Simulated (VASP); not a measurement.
# WSe2 in VASP: further runs, part 2 of 2

VASP 6.6.1. Earlier steps stand in the parts before.

## 3. Relaxation of the atoms, PBE+D3(BJ) (equal strain along all axes, cell held: +1.5 %)

INCAR

```
PREC = Accurate
ENCUT = 520
EDIFF = 1E-7
ISMEAR = 0
SIGMA = 0.02
LREAL = False
LASPH = True
NELM = 100
ALGO = Normal
ISIF = 2
LWAVE = False
LCHARG = False
GGA = PE
IVDW = 12
IBRION = 2
NSW = 60
EDIFFG = -0.008
KPAR = 4
```

KPOINTS

```
regular mesh
0
Gamma
  12 12 2
```

POSCAR

```
WSe2
1.0
    3.3282261879      0.0000000000      0.0000000000
   -1.6641130939      2.8823284282      0.0000000000
    0.0000000000      0.0000000000     12.9847156898
W Se
2 4
Direct
    0.6666666667      0.3333333333      0.2500000000
    0.3333333333      0.6666666667      0.7500000000
    0.3333333333      0.6666666667      0.3816756628
    0.6666666667      0.3333333333      0.8816756628
    0.3333333333      0.6666666667      0.1183243372
    0.6666666667      0.3333333333      0.6183243372
```

Potentials or basis: VASP PAW PBE potentials, release 64 (W_sv, Se).

The run is started by

```sh
$ cat potpaw_PBE.64/W_sv/POTCAR potpaw_PBE.64/Se/POTCAR > POTCAR
$ mpirun -np 4 vasp_std > vasp.out
```

OUTCAR:

```text
PREC = Accurate
   ENCUT = 520
   EDIFF = 1E-7
   ISMEAR = 0
   LREAL = False
   LASPH = True
   NELM = 100
   ISIF = 2
   GGA = PE
   IVDW = 12
   IBRION = 2
   NSW = 60
   EDIFFG = -0.008
 IVDW          = 12

 ion  position               nearest neighbor table
   1  0.667  0.333  0.250-   3 2.57   5 2.57   3 2.57   5 2.57   3 2.57   5 2.57
   2  0.333  0.667  0.750-   4 2.57   6 2.57   4 2.57   6 2.57   4 2.57   6 2.57
   3  0.333  0.667  0.382-   1 2.57   1 2.57   1 2.57
   4  0.667  0.333  0.882-   2 2.57   2 2.57   2 2.57
   5  0.333  0.667  0.118-   1 2.57   1 2.57   1 2.57
   6  0.667  0.333  0.618-   2 2.57   2 2.57   2 2.57

  LATTYP: Found a hexagonal cell.
 ALAT       =     3.3282261879
 C/A-ratio  =     3.9013922001

  Lattice vectors:

 A1 = (   3.3282261879,   0.0000000000,   0.0000000000)
 A2 = (  -1.6641130939,   2.8823284282,   0.0000000000)
 A3 = (   0.0000000000,   0.0000000000,  12.9847156898)

Analysis of symmetry for initial positions (statically):
=====================================================================
 Subroutine PRICEL returns:
 Original cell was already a primitive cell.

 Routine SETGRP: Setting up the symmetry group for a
 hexagonal supercell.

 Subroutine GETGRP returns: Found 24 space group operations
 (whereof 12 operations were pure point group operations)
 out of a pool of 24 trial point group operations.

The static configuration has the point symmetry D_3d.
 The point group associated with its full space group is D_6h.

Analysis of symmetry for dynamics (positions and initial velocities):
=====================================================================
 Subroutine PRICEL returns:
 Original cell was already a primitive cell.

 Routine SETGRP: Setting up the symmetry group for a
 hexagonal supercell.

 Subroutine GETGRP returns: Found 24 space group operations
 (whereof 12 operations were pure point group operations)
 out of a pool of 24 trial point group operations.

The dynamic configuration has the point symmetry D_3d.
 The point group associated with its full space group is D_6h.

 Subroutine INISYM returns: Found 24 space group operations
 (whereof 12 operations are pure point group operations),
 and found     1 'primitive' translations

----------------------------------------------------------------------------------------

                                     Primitive cell

  volume of cell :     124.5629

  direct lattice vectors                    reciprocal lattice vectors
     3.328226188  0.000000000  0.000000000     0.300460348  0.173470863  0.000000000
    -1.664113094  2.882328428  0.000000000     0.000000000  0.346941726  0.000000000
     0.000000000  0.000000000 12.984715690     0.000000000  0.000000000  0.077013623

  length of vectors
     3.328226188  3.328226188 12.984715690     0.346941726  0.346941726  0.077013623

  position of ions in fractional coordinates (direct lattice)
     0.666666667  0.333333333  0.250000000
     0.333333333  0.666666667  0.750000000
     0.333333333  0.666666667  0.381675663
     0.666666667  0.333333333  0.881675663
     0.333333333  0.666666667  0.118324337
     0.666666667  0.333333333  0.618324337

  ion indices of the primitive-cell ions
   primitive index   ion index
                 1           1
                 2           2
                 3           3
                 4           4
                 5           5
                 6           6

----------------------------------------------------------------------------------------

 KPOINTS: regular mesh

Automatic generation of k-mesh.
 Grid dimensions read from file:
 generate k-points for:   12   12    2

 Generating k-lattice:

  Cartesian coordinates                     Fractional coordinates (reciprocal lattice)
     0.025038362  0.014455905  0.000000000     0.083333333  0.000000000  0.000000000
     0.000000000  0.028911811  0.000000000     0.000000000  0.083333333  0.000000000
     0.000000000  0.000000000  0.038506812     0.000000000  0.000000000  0.500000000

  Length of vectors
     0.028911811  0.028911811  0.038506812

  Shift w.r.t. Gamma in fractional coordinates (k-lattice)
     0.000000000  0.000000000  0.000000000

 Subroutine IBZKPT returns following result:
 ===========================================

 Found     38 irreducible k-points:

 Following reciprocal coordinates:
            Coordinates               Weight
  0.000000  0.000000  0.000000      1.000000
  0.083333 -0.000000  0.000000      6.000000
  0.166667  0.000000  0.000000      6.000000
  0.250000 -0.000000  0.000000      6.000000
  0.333333  0.000000  0.000000      6.000000
  0.416667  0.000000  0.000000      6.000000
[... 16 lines left out ...]
  0.250000 -0.000000  0.500000      6.000000
  0.333333  0.000000  0.500000      6.000000
 [... further k-points ...]
   k-points           NKPTS =     38   k-points in BZ     NKDIM =     38   number of bands    NBANDS=     31
   number of dos      NEDOS =    301   number of ions     NIONS =      6
   total plane-waves  NPLWV =  76832
   dimension x,y,z NGX =    28 NGY =   28 NGZ =   98
   dimension x,y,z NGXF=    56 NGYF=   56 NGZF=  196
   ions per type =               2   4
   NGX,Y,Z   is equivalent  to a cutoff of  13.99, 13.99, 12.55 a.u.
   NGXF,Y,Z  is equivalent  to a cutoff of  27.97, 27.97, 25.09 a.u.
 SYSTEM =  unknown system
   PREC   = accura    normal or accurate (medium, high low for compatibility)
   ISTART =      0    job   : 0-new  1-cont  2-samecut
   ICHARG =      2    charge: 1-file 2-atom 10-const
   ISPIN  =      1    spin polarized calculation?
   LNONCOLLINEAR =      F non collinear calculations
   LSORBIT =      F    spin-orbit coupling
   LASPH  =      T    aspherical Exc in radial PAW
   ENCUT  =  520.0 eV  38.22 Ry    6.18 a.u.   6.19  6.19 24.14*2*pi/ulx,y,z
   NELM   =    100;   NELMIN=  2; NELMDL= -5     # of ELM steps
   EDIFF  = 0.1E-06   stopping-criterion for ELM
   LREAL  =      F    real-space projection
   EDIFFG = -.8E-02   stopping-criterion for IOM
   NSW    =     60    number of steps for IOM
   IBRION =      2    ionic relax: 0-MD 1-quasi-New 2-CG
   NFREE  =      1    steps in history (QN), initial steepest desc. (CG)
   ISIF   =      2    stress and relaxation
   ISYM   =      2    0-nonsym 1-usesym 2-fastsym
   POTIM  = 0.5000    time-step for ionic-motion
   TEBEG  =    0.0;   TEEND  =   0.0 temperature during run
   PSTRESS=    0.0 pullay stress
   NELECT =      52.0000    total number of electrons
   NUPDOWN=      -1.0000    fix difference up-down
   EMIN   =  10.00;   EMAX   =-10.00  energy-range for DOS
   EFERMI =   0.00;   METHOD = LEGACY
   ISMEAR =     0;   SIGMA  =   0.02  broadening in eV -4-tet -1-fermi 0-gaus
   EFERMI_NEDOS =   21; number of points for ismear=-14 and -15
   IALGO  =     38    algorithm
   IMIX   =      4    mixing-type and parameters
     AMIX     =   0.40;   BMIX     =  1.00
     AMIX_MAG =   1.60;   BMIX_MAG =  1.00
  volume/ion in A,a.u.               =      20.76       140.10
  Fermi-wavevector in a.u.,A,eV,Ry     =   1.223526  2.312128 20.368121  1.497015
  Thomas-Fermi vector in A             =   2.358633
   LORBIT       =      0    0 simple, 1 ext, 2 COOP (PROOUT), +10 PAW based schemes
   GGA     = PE    functional components
   LHFCALC =     F    Hartree Fock is set to
   AEXX    =    0.0000 exact exchange contribution
   IVDW    =    12    specifies the selected vdW correction
   LEPSILON=     F    determine dielectric tensor
   LRPA    =     F    only Hartree local field effects (RPA)
 conjugate gradient relaxation of ions
 non-spin polarized calculation
 Gauss-broadening in eV      SIGMA  =   0.02
  energy-cutoff  :      520.00
  volume of cell :      124.56
 maximum number of plane-waves:      3384
 NGX is ok and might be reduce to    28

--------------------------------------- Ionic step        1  -------------------------------------------

 number of electron      51.9999994 magnetization

 Free energy of the ion-electron system (eV)
  ---------------------------------------------------
  ext. energy  EPLUGINS =         0.00000000
  ---------------------------------------------------
  free energy    TOTEN  =       -43.11520675 eV

  energy without entropy =      -43.11520675  energy(sigma->0) =      -43.11520675

------------------------ aborting loop because EDIFF is reached ----------------------------------------

 Edisp (eV)   -2.72322

 E8    (eV) :    -1.2146
[... 79 lines left out ...]
--------------------------------------- Ionic step        3  -------------------------------------------

 number of electron      51.9999996 magnetization

 Free energy of the ion-electron system (eV)
  ---------------------------------------------------
  ext. energy  EPLUGINS =         0.00000000
  ---------------------------------------------------
  free energy    TOTEN  =       -43.16524172 eV

  energy without entropy =      -43.16524172  energy(sigma->0) =      -43.16524172

 E-fermi :   6.2259     XC(G=0): -10.6347

 val. band max:        6.0478849124   @ k =   0.0000   0.0000   0.0000
 cond. band min:       7.0109460682   @ k =   0.1667   0.1667   0.0000
 fundamental gap:      0.9630611558
 Fermi energy:         6.2259247436

 k-point     1 :       0.0000    0.0000    0.0000
  band No.  band energies     occupation
      1     -68.3760      2.00000
      2     -68.3760      2.00000
      3     -32.5914      2.00000
      4     -32.5914      2.00000
      5     -32.4991      2.00000
      6     -32.4991      2.00000
[... 805 lines left out ...]
     30       7.9115      0.00000
     31       9.1112      0.00000

 [... further k-points ...]

------------------------ aborting loop because EDIFF is reached ----------------------------------------

 Edisp (eV)   -2.72245

 E8    (eV) :    -1.2143
[... 29 lines left out ...]
  FREE ENERGIE OF THE ION-ELECTRON SYSTEM (eV)
  ---------------------------------------------------
  free  energy   TOTEN  =       -45.8876933331 eV

  energy  without entropy=      -45.8876933331  energy(sigma->0) =      -45.88769333

 reached required accuracy - stopping structural energy minimisation
```

OSZICAR:

```text
N       E                     dE             d eps       ncg     rms          rms(c)
DAV:   1     0.508914216055E+03    0.50891E+03   -0.28279E+04  2652   0.163E+03
DAV:   2    -0.100703836664E+02   -0.51898E+03   -0.50822E+03  2803   0.423E+02
DAV:   3    -0.442945921911E+02   -0.34224E+02   -0.33673E+02  2964   0.960E+01
DAV:   4    -0.451891918053E+02   -0.89460E+00   -0.89201E+00  2927   0.156E+01
[... 26 lines left out ...]
DAV:   4    -0.431652498313E+02   -0.11052E-04   -0.10662E-04  3062   0.525E-02    0.234E-02
DAV:   5    -0.431652421299E+02    0.77014E-05   -0.38330E-05  2814   0.300E-02    0.439E-03
DAV:   6    -0.431652414943E+02    0.63553E-06   -0.32516E-06  2479   0.757E-03    0.498E-03
DAV:   7    -0.431652416856E+02   -0.19123E-06   -0.13788E-07  1881   0.190E-03    0.166E-03
DAV:   8    -0.431652417157E+02   -0.30174E-07   -0.38281E-08  1654   0.105E-03
   3 F= -.45887693E+02 E0= -.45887693E+02  d E =-.492687E-01
```

It took 3.6 min on 4 MPI ranks of Oxide Virtual Turin-like, shared host; peak memory 0.33 GiB.

What came out:

| Property | Result |
| --- | --- |
| Free energy | -45.8877 eV |
| Energy gained by relaxing | 8.2 meV/atom |
| Ionic steps | 3 |
| Pressure after relaxing | -2.6 GPa |
| Band gap on the k mesh | 0.96 eV (least direct gap 1.41 eV) |
| Dispersion energy per atom | -0.454 eV |

The path:
```
step  energy change (eV)  largest force (eV/Å)  pressure (GPa)
   1              0.0000                0.6390           -5.55
   2             -0.0475                0.1235           -3.15
   3             -0.0493                0.0011           -2.59
```

Final structure:
```
CELL_PARAMETERS angstrom
3.32823 0.00000 0.00000
-1.66411 2.88233 0.00000
0.00000 0.00000 12.98472
ATOMIC_POSITIONS crystal
W 0.66667 0.33333 0.25000
W 0.33333 0.66667 0.75000
Se 0.33333 0.66667 0.37876
Se 0.66667 0.33333 0.87876
Se 0.33333 0.66667 0.12124
Se 0.66667 0.33333 0.62124
```

Levels at points of the mesh, in eV from the valence-band top:
```tsv
k point	band 24	band 25	band 26	band 27	band 28	band 29
(0.00, 0.00, 0.00)	-1.03	-1.02	0.00	2.49	2.49	2.54
(0.50, 0.00, 0.00)	-1.44	-1.27	-1.23	1.95	1.99	2.20
(0.00, 0.00, 0.50)	-1.62	-0.20	-0.20	2.50	2.50	2.50
(0.50, 0.00, 0.50)	-1.35	-1.33	-1.33	1.97	1.97	2.36
```

Caveat: the cell differs from its parent crystal (equal strain along all axes, cell held: +1.5 %); spin-orbit coupling is left out, which moves the levels of the heavy elements. A k mesh can miss the band edges.

## 4. Relaxation of the atoms, PBE+D3(BJ) (equal strain along all axes, cell held: +3.0 %)

INCAR

```
PREC = Accurate ; ENCUT = 520
EDIFF = 1E-6 ; ISMEAR = 0
SIGMA = 0.02 ; LREAL = False
LASPH = True ; NELM = 60
ALGO = Normal ; ISIF = 2
LWAVE = False ; LCHARG = False
GGA = PE ; IVDW = 12
IBRION = 2 ; NSW = 60
EDIFFG = -0.008 ; KPAR = 4
```

KPOINTS

```
Automatic mesh
0
Gamma
  12 12 2
```

POSCAR

```
WSe2
1.0
    3.3774117966      0.0000000000      0.0000000000
   -1.6887058983      2.9249244149      0.0000000000
    0.0000000000      0.0000000000     13.1766080399
W Se
2 4
Direct
    0.6666666667      0.3333333333      0.2500000000
    0.3333333333      0.6666666667      0.7500000000
    0.3333333333      0.6666666667      0.3785648816
    0.6666666667      0.3333333333      0.8785648816
    0.3333333333      0.6666666667      0.1214351184
    0.6666666667      0.3333333333      0.6214351184
```

The run is started by

```sh
$ cat potpaw_PBE.64/W_sv/POTCAR potpaw_PBE.64/Se/POTCAR > POTCAR
$ mpirun -np 4 vasp_std > vasp.out
```

Run time: 2.2 min. Hardware: 4 MPI ranks of Oxide Virtual Turin-like, shared host; peak memory 0.33 GiB.

The run converged. Its results:

```
Free energy                : -45.7595 eV
Energy gained by relaxing  : 7.9 meV/atom
Ionic steps                : 3
Pressure after relaxing    : -4.7 GPa
Band gap on the k mesh     : 0.95 eV (least direct gap 1.27 eV)
Dispersion energy per atom : -0.433 eV
```

Stress tensor (GPa, compression positive):
```
-6.21  0.00  0.00
 0.00 -6.21  0.00
 0.00  0.00 -1.75
```

The path:
```tsv
step	energy change (eV)	largest force (eV/Å)	pressure (GPa)
1	0.0000	0.6184	-7.49
2	-0.0453	0.1330	-5.31
3	-0.0474	0.0010	-4.72
```

Final structure:
```
W Se
1.0
     3.37741    0.00000    0.00000
    -1.68871    2.92492    0.00000
     0.00000    0.00000   13.17661
W Se
2 4
Cartesian
  1.6887 0.9750 3.2942
  0.0000 1.9499 9.8825
  0.0000 1.9499 4.9506
  1.6887 0.9750 11.5389
  0.0000 1.9499 1.6377
  1.6887 0.9750 8.2260
```

Levels at points of the mesh, in eV from the valence-band top:
| k point | band 23 | band 24 | band 25 | band 26 | band 27 | band 28 | band 29 | band 30 |
| --- | --- | --- | --- | --- | --- | --- | --- | --- |
| (0.00, 0.00, 0.00) | -1.73 | -1.07 | -0.86 | 0.00 | 2.35 | 2.35 | 2.39 | 2.39 |
| (0.50, 0.00, 0.00) | -1.59 | -1.40 | -1.40 | -1.25 | 1.74 | 1.78 | 2.07 | 2.22 |
| (0.00, 0.00, 0.50) | -1.76 | -1.76 | -0.18 | -0.18 | 2.36 | 2.36 | 2.36 | 2.36 |
| (0.50, 0.00, 0.50) | -1.50 | -1.50 | -1.31 | -1.31 | 1.76 | 1.76 | 2.16 | 2.16 |

Caveat: the cell differs from its parent crystal (equal strain along all axes, cell held: +3.0 %); spin-orbit coupling is left out, which moves the levels of the heavy elements. A k mesh can miss the band edges.

## 5. Overview

| task | cell | gap on the mesh (eV) | pressure (GPa) |
| --- | --- | --- | --- |
| single point | a = 3.230, b = 3.273, c = 12.818 Å, angles 90.0, 90.0, 119.5°, 6 atoms, atomic positions A | 0.89 | 1.3 |
| relaxation of the atoms | atoms relaxed from a = 3.328, b = 3.328, c = 12.985 Å, angles 90.0, 90.0, 120.0°, 6 atoms, atomic positions B | 0.96 | -2.6 |
| relaxation of the atoms | atoms relaxed from a = 3.377, b = 3.377, c = 13.177 Å, angles 90.0, 90.0, 120.0°, 6 atoms, atomic positions C | 0.95 | -4.7 |

Alike in all rows: level PBE+D3(BJ); potentials or basis VASP PAW PBE potentials, release 64 (W_sv, Se); no spin polarisation; k mesh 12 × 12 × 2; cutoff (eV) 520; smearing gaussian 0.02 eV.

Caveats: spin-orbit coupling is left out, which moves the levels of the heavy elements.

Absolute energies hang on the potentials; compare differences alone.
